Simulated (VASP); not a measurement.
# MnNbN2 (P4/mmm) in VASP: notebook, part 2 of 2

VASP 6.6.1. The steps go on from the part before.

## Step 3: Single point, PBE, collinear spin, ferromagnetic start

This run uses another cell than the first one, of 12.92 Å³/atom.

Contents of INCAR:

```
PREC = Accurate ; ENCUT = 600
EDIFF = 1E-6 ; ISMEAR = 0
SIGMA = 0.1 ; LREAL = False
LASPH = True ; NELM = 200
ALGO = Normal ; ISIF = 2
LWAVE = False ; LCHARG = True
ISPIN = 2 ; MAGMOM = 4 0 0 0
LORBIT = 11 ; LMAXMIX = 4
GGA = PE ; LELF = True
LVHAR = True ; NBANDS = 30
GGA_COMPAT = False
```

Contents of KPOINTS:

```
regular mesh
0
Gamma
  6 6 4
```

Contents of POSCAR:

```
MnNbN2
1.0
    2.9347903700      0.0000000000      0.0000000000
    0.0000000000      2.9347903700      0.0000000000
    0.0000000000      0.0000000000      5.9990266600
Mn Nb N
1 1 2
Direct
    0.0000000000      0.0000000000      0.0000000000
    0.0000000000      0.0000000000      0.5000000000
    0.5000000000      0.5000000000      0.2645822500
    0.5000000000      0.5000000000      0.7354177500
```

Potentials or basis: VASP PAW PBE potentials, release 64 (Mn_pv, Nb_sv, N).

Started as:

```sh
cat potpaw_PBE.64/Mn_pv/POTCAR potpaw_PBE.64/Nb_sv/POTCAR potpaw_PBE.64/N/POTCAR > POTCAR
mpirun -np 1 vasp_std > vasp.out
```

OUTCAR:

```text
PREC = Accurate
   ENCUT = 600
   EDIFF = 1E-6
   ISMEAR = 0
   LREAL = False
   LASPH = True
   NELM = 200
   ISIF = 2
   ISPIN = 2
   LORBIT = 11
   GGA = PE

 ion  position               nearest neighbor table
   1  0.000  0.000  0.000-   2 3.00   2 3.00
   2  0.000  0.000  0.500-   1 3.00   1 3.00
   3  0.500  0.500  0.265-
   4  0.500  0.500  0.735-

  LATTYP: Found a simple tetragonal cell.
 ALAT       =     2.9347903700
 C/A-ratio  =     2.0441073820

  Lattice vectors:

 A1 = (   2.9347903700,   0.0000000000,   0.0000000000)
 A2 = (   0.0000000000,   2.9347903700,   0.0000000000)
 A3 = (   0.0000000000,   0.0000000000,   5.9990266600)

Analysis of symmetry for initial positions (statically):
=====================================================================
 Subroutine PRICEL returns:
[... 1788 lines left out ...]

------------------------ aborting loop because EDIFF is reached ----------------------------------------

  FORCE on cell =-STRESS in cart. coord.  units (eV):
  Direction    XX          YY          ZZ          XY          YZ          ZX
  --------------------------------------------------------------------------------------
  -------------------------------------------------------------------------------------
  Total      -10.0767907    -10.0767907    -12.2515897      0.0000000      0.0000000      0.0000000
  in kB     -312.4624668   -312.4624668   -379.8989251      0.0000000      0.0000000      0.0000000
  external PRESSURE =    -334.9412862 kB  Pullay stress =       0.0000000 kB

 VOLUME and BASIS-vectors are now :
 -----------------------------------------------------------------------------
  energy-cutoff  :      600.00
  volume of cell :       51.67
      direct lattice vectors                 reciprocal lattice vectors
     2.934790370  0.000000000  0.000000000     0.340739840  0.000000000  0.000000000
     0.000000000  2.934790370  0.000000000     0.000000000  0.340739840  0.000000000
     0.000000000  0.000000000  5.999026660     0.000000000  0.000000000  0.166693708

 POSITION                                       TOTAL-FORCE (eV/Angst)
 -----------------------------------------------------------------------------------
      0.00000      0.00000      0.00000         0.000000      0.000000      0.000000
      0.00000      0.00000      2.99951         0.000000      0.000000      0.000000
      1.46740      1.46740      1.58724         0.000000     -0.000000      1.427584
      1.46740      1.46740      4.41179        -0.000000     -0.000000     -1.427584
 -----------------------------------------------------------------------------------
    total drift:                                0.000000     -0.000000      0.000000

  FREE ENERGIE OF THE ION-ELECTRON SYSTEM (eV)
  ---------------------------------------------------
  free  energy   TOTEN  =       -34.2096072804 eV

  energy  without entropy=      -34.1958597112  energy(sigma->0) =      -34.20273350

 total charge

# of ion       s       p       d       tot
------------------------------------------
    1        0.201   6.130   4.902  11.233
    2        2.143   5.997   2.228  10.367
    3        1.273   2.212   0.000   3.485
    4        1.273   2.212   0.000   3.485
--------------------------------------------------
tot          4.890  16.551   7.129  28.570

 magnetization (x)

# of ion       s       p       d       tot
------------------------------------------
    1        0.031   0.025   4.128   4.185
    2        0.004   0.004  -0.050  -0.042
    3        0.014  -0.042   0.000  -0.028
    4        0.014  -0.042   0.000  -0.028
--------------------------------------------------
tot          0.063  -0.055   4.078   4.087
```

It used 74 s of CPU time on 1 thread of Intel Xeon 8259CL, on a shared host.

What came out:

| Property | Result |
| --- | --- |
| Free energy | -34.2096 eV |
| Pressure | -33.5 GPa |
| Largest force | 1.428 eV/Å |
| Net moment | 4.27 μB per cell |
| Site moments | Mn +4.18; Nb -0.04; N -0.03 μB |
| Valence electrons inside the program's atomic spheres | Mn 11.23; Nb 10.37; N 3.48 |

Forces in eV/Å, atoms in the order of the input:
```
Mn   0.000  0.000  0.000
Nb   0.000  0.000  0.000
N    0.000  0.000  1.428
N    0.000  0.000 -1.428
```

Caveat: the stress differs along the axes, from -38 to -31 GPa; a cell with one magnetic atom can't hold antiferromagnetic order, which such compounds often take; forces of over 1 eV/Å act on the atoms, so gaps and moduli don't describe the material at rest.

## Step 4: Relaxation of cell and atoms, PBE, collinear spin, ferromagnetic start

This run uses another cell than the first one, of 12.92 Å³/atom.

Contents of INCAR:

```
  ALGO = Normal
  EDIFF = 1E-7
  EDIFFG = -0.04
  ENCUT = 600
  GGA = PE
  GGA_COMPAT = False
  IBRION = 2
  ISIF = 3
  ISMEAR = 0
  ISPIN = 2
  LASPH = True
  LCHARG = False
  LMAXMIX = 4
  LORBIT = 11
  LREAL = False
  LWAVE = False
  MAGMOM = 4 0 0 0
  NELM = 200
  NELMIN = 4
  NSW = 90
  PREC = Accurate
  SIGMA = 0.1
```

Contents of KPOINTS:

```
k-points
0
Gamma
  6 6 4
```

POSCAR is that of step 3.

Started as:

```sh
cat potpaw_PBE.64/Mn_pv/POTCAR potpaw_PBE.64/Nb_sv/POTCAR potpaw_PBE.64/N/POTCAR > POTCAR
mpirun -np 1 vasp_std > vasp.out
```

It used 430 s of CPU time on 1 thread of Intel Xeon 8259CL, with other jobs on the host.

The run converged. Its results:

```
Free energy                                           : -35.8733 eV
Relaxed volume                                        : 9.85 Å³/atom
Relaxed cell                                          : a = 2.713 Å, b = 2.713 Å, c = 5.356 Å, α = 90.00°, β = 90.00°, γ = 90.00°
Space group after relaxing (to 0.1 Å)                 : P4/mmm (No. 123)
Energy gained by relaxing                             : 415.9 meV/atom
Ionic steps                                           : 9
Pressure after relaxing                               : 0.2 GPa
Largest force after relaxing                          : 0.006 eV/Å
Net moment                                            : 3.22 μB per cell
Site moments                                          : Mn +3.34; Nb -0.06; N -0.06 μB
Valence electrons inside the program's atomic spheres : Mn 11.50; Nb 10.73; N 3.62
```

Forces on the atoms (eV/Å):
```
Mn   0.000  0.000  0.000
Nb   0.000  0.000  0.000
N    0.000  0.000  0.006
N    0.000  0.000 -0.006
```

Stress tensor (GPa, compression positive):
```
0.30 0.00 0.00
0.00 0.30 0.00
0.00 0.00 0.00
```

Step by step:
| step | energy change (eV) | largest force (eV/Å) | pressure (GPa) | volume (Å³) |
| --- | --- | --- | --- | --- |
| 1 | 0.0000 | 1.4275 | -33.49 | 51.67 |
| 2 | -0.8671 | 2.6363 | 49.62 | 33.98 |
| 3 | -1.6479 | 0.0793 | -0.96 | 39.87 |
| 4 | -1.6487 | 0.1404 | 0.31 | 39.65 |
| 5 | -1.6563 | 0.1966 | 0.18 | 39.57 |
| 6 | -1.6613 | 0.1751 | 0.18 | 39.61 |
| 7 | -1.6630 | 0.0565 | -0.62 | 39.66 |
| 8 | -1.6631 | 0.0186 | -0.88 | 39.67 |
| 9 | -1.6637 | 0.0065 | 0.20 | 39.42 |

Final structure:
```xyz
4
Lattice="2.7128 0.0000 0.0000 0.0000 2.7128 0.0000 0.0000 0.0000 5.3560" Properties=species:S:1:pos:R:3 pbc="T T T"
Mn    2.7128    0.0000    5.3560
Nb    2.7128    0.0000    2.6780
N     1.3564    1.3564    1.4345
N     1.3564    1.3564    3.9216
```

Levels at points of the mesh, in eV from the Fermi level:
Spin up:
```
           k point  band 17  band 18  band 19  band 20  band 21  band 22
(0.00, 0.00, 0.00)    -0.96    -0.96    -0.77    -0.25    -0.25     2.67
(0.50, 0.00, 0.00)    -1.74    -1.33    -0.14    -0.12     0.12     3.05
(0.50, 0.50, 0.00)    -1.37    -0.76    -0.44     0.29     2.52     6.01
(0.00, 0.00, 0.50)    -2.36    -1.76    -1.18     0.54     0.54     1.80
(0.50, 0.00, 0.50)    -1.63    -1.60    -0.52    -0.12     0.69     2.77
(0.50, 0.50, 0.50)    -0.44    -0.24    -0.24     0.81     1.34     3.96
```
Spin down:
```
           k point  band 13  band 14  band 15  band 16  band 17  band 18  band 19  band 20
(0.00, 0.00, 0.00)    -2.69    -2.21    -0.99    -0.99    -0.94    -0.64     2.45     2.51
(0.50, 0.00, 0.00)    -3.03    -2.46    -2.25    -0.65    -0.19     1.29     1.46     1.65
(0.50, 0.50, 0.00)    -4.39    -4.39    -1.57     0.02     1.41     1.41     1.75     2.93
(0.00, 0.00, 0.50)    -2.37    -2.37    -1.46    -1.46    -0.75     0.35     1.50     2.46
(0.50, 0.00, 0.50)    -3.60    -2.77    -1.74    -1.11    -0.22     1.80     2.25     2.33
(0.50, 0.50, 0.50)    -4.74    -4.46    -3.11     0.64     0.67     2.34     2.34     2.93
```

Caveat: the volume moved by over 15 % at a fixed basis, so the end points are rough; a cell with one magnetic atom can't hold antiferromagnetic order, which such compounds often take. With open d or f shells a metallic result of PBE can be an artefact of self-interaction; +U or a hybrid may open a gap.

## Step 5: The runs side by side

| task | cell | gap on the mesh (eV) | pressure (GPa) | moment (μB) | largest force (eV/Å) |
| --- | --- | --- | --- | --- | --- |
| single point | a = 2.715, b = 2.715, c = 5.356 Å, 4 atoms, atomic positions A | none | -0.2 | 3.23 | 0.03 |
| single point | a = 2.935, b = 2.935, c = 5.999 Å, 4 atoms, atomic positions B | none | -33.5 | 4.27 | 1.43 |
| relaxation of cell and atoms | relaxed from a = 2.935, b = 2.935, c = 5.999 Å, 4 atoms, atomic positions B | none | 0.2 | 3.22 | 0.01 |

Alike in all rows: level PBE; potentials or basis VASP PAW PBE potentials, release 64 (Mn_pv, Nb_sv, N); spin collinear, ferromagnetic start; k mesh 6 × 6 × 4; cutoff (eV) 600; smearing gaussian 0.1 eV.

Caveats: some runs use coarse meshes; a cell with one magnetic atom can't hold antiferromagnetic order, which such compounds often take; the stress differs along the axes, from -38 to -31 GPa (at least some runs); forces of over 1 eV/Å act on the atoms, so gaps and moduli don't describe the material at rest (at least some runs); the volume moved by over 15 % at a fixed basis, so the end points are rough (at least some runs).

Absolute energies hang on the potentials; compare differences alone.
